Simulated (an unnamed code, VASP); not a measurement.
## One calculation of W, two programs

```xyz
4
Lattice="3.2892 0.0000 0.0000 0.0000 3.2892 0.0000 0.0000 0.0000 25.8988" Properties=species:S:1:pos:R:3 pbc="T T T"
W     0.0000    0.0000   15.0688
W     1.6446    1.6446   16.2745
W     3.2892    0.0000   18.0073
W     1.6446    1.6446   19.2131
```

Alike in both runs: functional PBE; k mesh 10 × 10 × 1; occupations methfessel-paxton of order 1, width 0.1 eV; no spin polarisation.

The unnamed code relaxed the structure, and its values are those at the end. VASP's run is a single point on that final structure, the one shown.

|  | VASP | unnamed code |
| --- | --- | --- |
| version | VASP 6.6.1 | unnamed code |
| potentials or method | VASP PAW PBE potentials, release 64 (W_sv) | scalar-relativistic, plane waves, PAW |
| plane-wave cutoff (eV) | 400 | 420 |
| valence electrons in the cell | 56 | 56 |

VASP gave:

| Item | Value |
| --- | --- |
| gap on the k mesh at the Fermi level (eV) | none |
| rms of the force components (eV/Å) | 0.026 |

Q: What did the unnamed code give for the same quantities?

A: gap on the k mesh at the Fermi level (eV): none; rms of the force components (eV/Å): 0.005.

A gap of «none» marks a metal or a gap that the smearing closes. The unnamed code's warnings: xc potential rough in thin density.

Neither program's run includes spin-orbit coupling.

How long it took:

- unnamed code: 26 s of wall time on 4 threads of an Intel Xeon Platinum 8259CL (Skylake/Cascade Lake), started by `dft run input.yaml --threads 4 --pin off --max-ram 10240MiB --backend cpu --events-out ev --progress --plain --runs-dir out`.

Each run was timed once on a host shared with other jobs, which can slow it. The unnamed code's time covers its whole relaxation, of 5 steps. The unnamed code was a development build. These times show the scale of the cost.
